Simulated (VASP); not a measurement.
# As (P6/mmm) in VASP: notebook

As is run at these levels: PBE; tasks: single point, relaxation of cell and atoms.

Program: VASP 6.6.1. These are calculated values, not measurements. Logs are shortened: lines on timing, memory, paths and dates and some standing lists are left out, and cuts for length are marked.

## 1. The cell of the first run

It takes space group P6/mmm (No. 191, hexagonal). The conventional cell has a = 5.038 Å, b = 5.038 Å, c = 2.937 Å, α = 90.00°, β = 90.00°, γ = 120.00°. Within 3.9 Å of As (site symmetry 6/mmm) lie 14 As at 2.94 to 3.26 Å. Within 3.8 Å of As (site symmetry -6m2) lie 11 As at 2.91 to 3.26 Å.

This isn't the form of As at room conditions, which is rhombohedral.

## 2. Single point, PBE (21.51 Å³/atom)

INCAR

```
SYSTEM = As
PREC = Accurate
ENCUT = 520
EDIFF = 1E-7
ISMEAR = -1
SIGMA = 0.1
LREAL = .False.
LASPH = .True.
NELM = 100
ALGO = Normal
ISIF = 2
LWAVE = .False.
LCHARG = .False.
GGA = PE
NBANDS = 14
```

KPOINTS

```
regular mesh
0
Gamma
  10 10 15
  0 0 0
```

POSCAR

```
As
1.0
    5.0378003210      0.0000000000      0.0000000000
   -2.5189001605      4.3628630572      0.0000000000
    0.0000000000      0.0000000000      2.9365944252
As
3
Direct
    1.0000000000      1.0000000000      0.0000000000
    0.3333333333      0.6666666667      0.5000000000
    0.6666666667      0.3333333333      0.5000000000
```

Potentials or basis: VASP PAW PBE potentials, release 64 (As).

On the command line:

```sh
cat potpaw_PBE.64/As/POTCAR > POTCAR
mpirun -np 1 vasp_std > vasp.out
```

OUTCAR:

```text
SYSTEM = As
   PREC = Accurate
   ENCUT = 520
   EDIFF = 1E-7
   ISMEAR = -1
   LREAL = .False.
   LASPH = .True.
   NELM = 100
   ISIF = 2
   GGA = PE

 ion  position               nearest neighbor table
   1  0.000  0.000  0.000-
   2  0.333  0.667  0.500-   3 2.91   3 2.91   3 2.91
   3  0.667  0.333  0.500-   2 2.91   2 2.91   2 2.91

  LATTYP: Found a hexagonal cell.
 ALAT       =     5.0378003210
 C/A-ratio  =     0.5829120327

  Lattice vectors:

 A1 = (   5.0378003210,   0.0000000000,   0.0000000000)
 A2 = (  -2.5189001605,   4.3628630572,   0.0000000000)
 A3 = (   0.0000000000,   0.0000000000,   2.9365944252)

Analysis of symmetry for initial positions (statically):
=====================================================================
 Subroutine PRICEL returns:
 Original cell was already a primitive cell.

 Routine SETGRP: Setting up the symmetry group for a
 hexagonal supercell.

 Subroutine GETGRP returns: Found 24 space group operations
 (whereof 24 operations were pure point group operations)
 out of a pool of 24 trial point group operations.

The static configuration has the point symmetry D_6h.

Analysis of symmetry for dynamics (positions and initial velocities):
=====================================================================
 Subroutine PRICEL returns:
 Original cell was already a primitive cell.

 Routine SETGRP: Setting up the symmetry group for a
 hexagonal supercell.

 Subroutine GETGRP returns: Found 24 space group operations
 (whereof 24 operations were pure point group operations)
 out of a pool of 24 trial point group operations.

The dynamic configuration has the point symmetry D_6h.

 Subroutine INISYM returns: Found 24 space group operations
 (whereof 24 operations are pure point group operations),
 and found     1 'primitive' translations

----------------------------------------------------------------------------------------

                                     Primitive cell

  volume of cell :      64.5441

  direct lattice vectors                    reciprocal lattice vectors
     5.037800321  0.000000000  0.000000000     0.198499332  0.114603643  0.000000000
    -2.518900160  4.362863057  0.000000000     0.000000000  0.229207286  0.000000000
     0.000000000  0.000000000  2.936594425     0.000000000  0.000000000  0.340530511

  length of vectors
     5.037800321  5.037800321  2.936594425     0.229207286  0.229207286  0.340530511

  position of ions in fractional coordinates (direct lattice)
     0.000000000  0.000000000  0.000000000
     0.333333333  0.666666667  0.500000000
     0.666666667  0.333333333  0.500000000

  ion indices of the primitive-cell ions
   primitive index   ion index
                 1           1
                 2           2
                 3           3

----------------------------------------------------------------------------------------

 KPOINTS: regular mesh

Automatic generation of k-mesh.
 Grid dimensions read from file:
 generate k-points for:   10   10   15

 Generating k-lattice:

  Cartesian coordinates                     Fractional coordinates (reciprocal lattice)
     0.019849933  0.011460364  0.000000000     0.100000000  0.000000000  0.000000000
     0.000000000  0.022920729  0.000000000     0.000000000  0.100000000  0.000000000
     0.000000000  0.000000000  0.022702034     0.000000000  0.000000000  0.066666667

  Length of vectors
     0.022920729  0.022920729  0.022702034

  Shift w.r.t. Gamma in fractional coordinates (k-lattice)
     0.000000000  0.000000000  0.000000000

 Subroutine IBZKPT returns following result:
 ===========================================

 Found    112 irreducible k-points:

 Following reciprocal coordinates:
            Coordinates               Weight
  0.000000  0.000000  0.000000      1.000000
  0.100000  0.000000  0.000000      6.000000
  0.200000  0.000000  0.000000      6.000000
  0.300000  0.000000  0.000000      6.000000
  0.400000  0.000000  0.000000      6.000000
  0.500000  0.000000  0.000000      3.000000
[... 16 lines left out ...]
  0.300000  0.100000  0.066667     24.000000
  0.400000  0.100000  0.066667     24.000000
 [... further k-points ...]
   k-points           NKPTS =    112   k-points in BZ     NKDIM =    112   number of bands    NBANDS=     14
   number of dos      NEDOS =    301   number of ions     NIONS =      3
   total plane-waves  NPLWV =  38400
   dimension x,y,z NGX =    40 NGY =   40 NGZ =   24
   dimension x,y,z NGXF=    80 NGYF=   80 NGZF=   48
   ions per type =               3
   NGX,Y,Z   is equivalent  to a cutoff of  13.20, 13.20, 13.59 a.u.
   NGXF,Y,Z  is equivalent  to a cutoff of  26.40, 26.40, 27.17 a.u.
 SYSTEM =  As
   PREC   = accura    normal or accurate (medium, high low for compatibility)
   ISTART =      0    job   : 0-new  1-cont  2-samecut
   ICHARG =      2    charge: 1-file 2-atom 10-const
   ISPIN  =      1    spin polarized calculation?
   LNONCOLLINEAR =      F non collinear calculations
   LSORBIT =      F    spin-orbit coupling
   LASPH  =      T    aspherical Exc in radial PAW
   ENCUT  =  520.0 eV  38.22 Ry    6.18 a.u.   9.37  9.37  5.46*2*pi/ulx,y,z
   NELM   =    100;   NELMIN=  2; NELMDL= -5     # of ELM steps
   EDIFF  = 0.1E-06   stopping-criterion for ELM
   LREAL  =      F    real-space projection
   EDIFFG = 0.1E-05   stopping-criterion for IOM
   NSW    =      0    number of steps for IOM
   IBRION =     -1    ionic relax: 0-MD 1-quasi-New 2-CG
   NFREE  =      0    steps in history (QN), initial steepest desc. (CG)
   ISIF   =      2    stress and relaxation
   ISYM   =      2    0-nonsym 1-usesym 2-fastsym
   POTIM  = 0.5000    time-step for ionic-motion
   TEBEG  =    0.0;   TEEND  =   0.0 temperature during run
   PSTRESS=    0.0 pullay stress
   NELECT =      15.0000    total number of electrons
   NUPDOWN=      -1.0000    fix difference up-down
   EMIN   =  10.00;   EMAX   =-10.00  energy-range for DOS
   EFERMI =   0.00;   METHOD = LEGACY
   ISMEAR =    -1;   SIGMA  =   0.10  broadening in eV -4-tet -1-fermi 0-gaus
   EFERMI_NEDOS =   21; number of points for ismear=-14 and -15
   IALGO  =     38    algorithm
   IMIX   =      4    mixing-type and parameters
     AMIX     =   0.40;   BMIX     =  1.00
     AMIX_MAG =   1.60;   BMIX_MAG =  1.00
  volume/ion in A,a.u.               =      21.51       145.19
  Fermi-wavevector in a.u.,A,eV,Ry     =   1.006514  1.902035 13.783656  1.013070
  Thomas-Fermi vector in A             =   2.139261
   LORBIT       =      0    0 simple, 1 ext, 2 COOP (PROOUT), +10 PAW based schemes
   GGA     = PE    functional components
   LHFCALC =     F    Hartree Fock is set to
   AEXX    =    0.0000 exact exchange contribution
   IVDW    =     0    specifies the selected vdW correction
   LEPSILON=     F    determine dielectric tensor
   LRPA    =     F    only Hartree local field effects (RPA)
 non-spin polarized calculation
  energy-cutoff  :      520.00
  volume of cell :       64.54
 maximum number of plane-waves:      1757
 NGX is ok and might be reduce to    40

 number of electron      14.9999999 magnetization

 Free energy of the ion-electron system (eV)
  ---------------------------------------------------
  ext. energy  EPLUGINS =         0.00000000
  ---------------------------------------------------
  free energy    TOTEN  =       -12.54559487 eV

  energy without entropy =      -12.47832673  energy(sigma->0) =      -12.51196080

 E-fermi :   5.1259     XC(G=0): -10.2289

 val. band max:        5.1247788712   @ k =   0.2000   0.1000   0.4000
 cond. band min:       5.1384470903   @ k =   0.4000   0.0000   0.0000
 fundamental gap:      0.0136682191
 Fermi energy:         5.1259415697

 k-point     1 :       0.0000    0.0000    0.0000
  band No.  band energies     occupation
      1      -8.9356      2.00000
      2      -4.5891      2.00000
      3      -4.3861      2.00000
      4       1.1196      2.00000
      5       1.1196      2.00000
      6       1.3955      2.00000
      7       1.3955      2.00000
      8       7.3388      0.00000
      9       9.8771      0.00000
     10       9.8771      0.00000
     11      10.6614      0.00000
     12      10.6653      0.00000
     13      12.1822      0.00000
     14      16.7730      0.00000

 k-point     2 :       0.1000    0.0000    0.0000
  band No.  band energies     occupation
      1      -8.8651      2.00000
      2      -4.7115      2.00000
      3      -4.5296      2.00000
      4       0.5788      2.00000
      5       0.8074      2.00000
      6       2.0718      2.00000
      7       2.2413      2.00000
      8       7.4028      0.00000
      9       9.3517      0.00000
     10       9.7315      0.00000
     11      10.5773      0.00000
     12      10.6000      0.00000
     13      12.2618      0.00000
     14      16.8348      0.00000

 k-point     3 :       0.2000    0.0000    0.0000
  band No.  band energies     occupation
      1      -8.6544      2.00000
      2      -5.1370      2.00000
      3      -4.8013      2.00000
      4       0.0615      2.00000
      5       0.9800      2.00000
      6       2.9921      2.00000
      7       3.5539      2.00000
      8       7.5925      0.00000
      9       8.1309      0.00000
     10       9.2769      0.00000
     11      10.3030      0.00000
     12      10.4618      0.00000
     13      12.4952      0.00000
     14      16.0153      0.00000
[... 324 lines left out ...]
 k-point    23 :       0.3000    0.1000    0.0667
  band No.  band energies     occupation
      1      -7.9646      2.00000
      2      -6.0763      2.00000
      3      -5.2397      2.00000
      4      -0.0810      2.00000
      5       1.8391      2.00000
      6       4.9969      1.56846
      7       5.5965      0.01793
      8       5.8838      0.00102
      9       7.4816      0.00000
     10       8.2131      0.00000
     11       9.0354      0.00000
     12       9.5492      0.00000
     13      13.8203      0.00000
     14      14.2506      0.00000

 k-point    24 :       0.4000    0.1000    0.0667
  band No.  band energies     occupation
      1      -7.4310      2.00000
      2      -6.7834      2.00000
      3      -5.3419      2.00000
      4      -0.2211      2.00000
      5       2.9295      2.00000
      6       4.2388      1.99972
      7       6.0652      0.00017
      8       6.8655      0.00000
      9       7.3082      0.00000
     10       8.0088      0.00000
     11       8.5080      0.00000
     12       9.4597      0.00000
     13      12.7441      0.00000
     14      14.6093      0.00000

 [... further k-points ...]

------------------------ aborting loop because EDIFF is reached ----------------------------------------

  FORCE on cell =-STRESS in cart. coord.  units (eV):
  Direction    XX          YY          ZZ          XY          YZ          ZX
  --------------------------------------------------------------------------------------
  -------------------------------------------------------------------------------------
  Total       -2.7335748     -2.7335748     -2.9687241      0.0000000     -0.0000000      0.0000000
  in kB      -67.8554972    -67.8554972    -73.6926072      0.0000000     -0.0000000      0.0000000
  external PRESSURE =     -69.8012005 kB  Pullay stress =       0.0000000 kB

 VOLUME and BASIS-vectors are now :
 -----------------------------------------------------------------------------
  energy-cutoff  :      520.00
  volume of cell :       64.54
      direct lattice vectors                 reciprocal lattice vectors
     5.037800321  0.000000000  0.000000000     0.198499332  0.114603643  0.000000000
    -2.518900160  4.362863057  0.000000000     0.000000000  0.229207286  0.000000000
     0.000000000  0.000000000  2.936594425     0.000000000  0.000000000  0.340530511

 POSITION                                       TOTAL-FORCE (eV/Angst)
 -----------------------------------------------------------------------------------
      0.00000      0.00000      0.00000         0.000000      0.000000      0.000000
     -0.00000      2.90858      1.46830        -0.000000      0.000000     -0.000000
      2.51890      1.45429      1.46830         0.000000     -0.000000      0.000000
 -----------------------------------------------------------------------------------
    total drift:                                0.000000     -0.000000      0.000000

  FREE ENERGIE OF THE ION-ELECTRON SYSTEM (eV)
  ---------------------------------------------------
  free  energy   TOTEN  =       -12.5455948679 eV

  energy  without entropy=      -12.4783267254  energy(sigma->0) =      -12.51196080
```

Wall time 28 s (1 thread of Intel Xeon 6975P-C (Granite Rapids), shared host); peak memory 0.23 GiB.

Results:

| Item | Value |
| --- | --- |
| Free energy | -12.5456 eV |
| Pressure | -7.0 GPa |
| Band gap on the k mesh | zero (an odd number of electrons rules out a gap without spin polarisation) |

Caveat: the cell stands under tension; an odd number of electrons without spin polarisation forces a metal; a magnetic or distorted state may lie lower.

## 3. Relaxation of cell and atoms, PBE

This run uses another cell than the first one, of 18.30 Å³/atom.

INCAR

```
SYSTEM = As
ALGO = Normal
EDIFF = 1E-6
EDIFFG = -0.01
ENCUT = 600
GGA = PE
IBRION = 2
ISIF = 3
ISMEAR = -1
LASPH = .TRUE.
LCHARG = .FALSE.
LREAL = .FALSE.
LWAVE = .FALSE.
NELM = 100
NSW = 80
PREC = Accurate
SIGMA = 0.1
```

KPOINTS

```
k-points
0
G
  8 8 11
  0 0 0
```

POSCAR

```
As
1.0
    4.6939060714      0.0000000000      0.0000000000
   -2.3469530357      4.0650419008      0.0000000000
    0.0000000000      0.0000000000      2.8773644218
As
3
Direct
    0.0000000000      0.0000000000      0.0000000000
    0.3333333333      0.6666666667      0.5000000000
    0.6666666667      0.3333333333      0.5000000000
```

Potentials or basis: VASP PAW PBE potentials, release 64 (As).

On the command line:

```sh
cat potpaw_PBE.64/As/POTCAR > POTCAR
mpirun -np 1 vasp_std > vasp.out
```

Wall time 49 s (1 thread of Intel Xeon 6975P-C (Granite Rapids), shared host); peak memory 0.21 GiB.

Results (log left out):

```yaml
Free_energy: -12.7173 eV
Relaxed_volume: 19.22 Å³/atom
Relaxed_cell: a = 4.852 Å, b = 4.852 Å, c = 2.829 Å, α = 90.00°, β = 90.00°, γ = 120.00°
Space_group_after_relaxing_to_0.1_Å: P6/mmm (No. 191)
Energy_gained_by_relaxing: 28.0 meV/atom
Ionic_steps: 7
Pressure_after_relaxing: 0.0 GPa
Band_gap_on_the_k_mesh: zero (an odd number of electrons rules out a gap without spin polarisation)
```

The path:
```csv
step,energy change (eV),largest force (eV/Å),pressure (GPa),volume (Å³)
1,0.0000,0.0000,4.92,54.90
2,-0.0692,0.0000,-2.26,59.46
3,-0.0755,0.0000,-0.86,58.38
4,-0.0838,0.0000,-0.23,57.86
5,-0.0840,0.0000,-0.12,57.78
6,-0.0840,0.0000,-0.10,57.76
7,-0.0840,0.0000,0.04,57.67
```

Final structure:
```yaml
crystal:
  lattice:
    - [4.85194, 0.00000, 0.00000]
    - [-2.42597, 4.20190, 0.00000]
    - [0.00000, 0.00000, 2.82855]
  atoms:
    - { symbol: As, position: [0.00000, 0.00000, 0.00000] }
    - { symbol: As, position: [0.33333, 0.66667, 0.50000] }
    - { symbol: As, position: [0.66667, 0.33333, 0.50000] }
```

Levels at points of the mesh, in eV from the Fermi level:
```csv
k point,band 4,band 5,band 6,band 7,band 8,band 9,band 10,band 11
"(0.00, 0.00, 0.00)",-4.56,-4.56,-4.26,-4.26,2.53,5.61,5.61,6.50
"(0.50, 0.00, 0.00)",-6.48,-1.32,-1.07,1.07,1.50,2.33,4.22,4.24
```

Caveat: an odd number of electrons without spin polarisation forces a metal; a magnetic or distorted state may lie lower.

The gap in the log of VASP goes by the Fermi energy; the results here count the filled bands.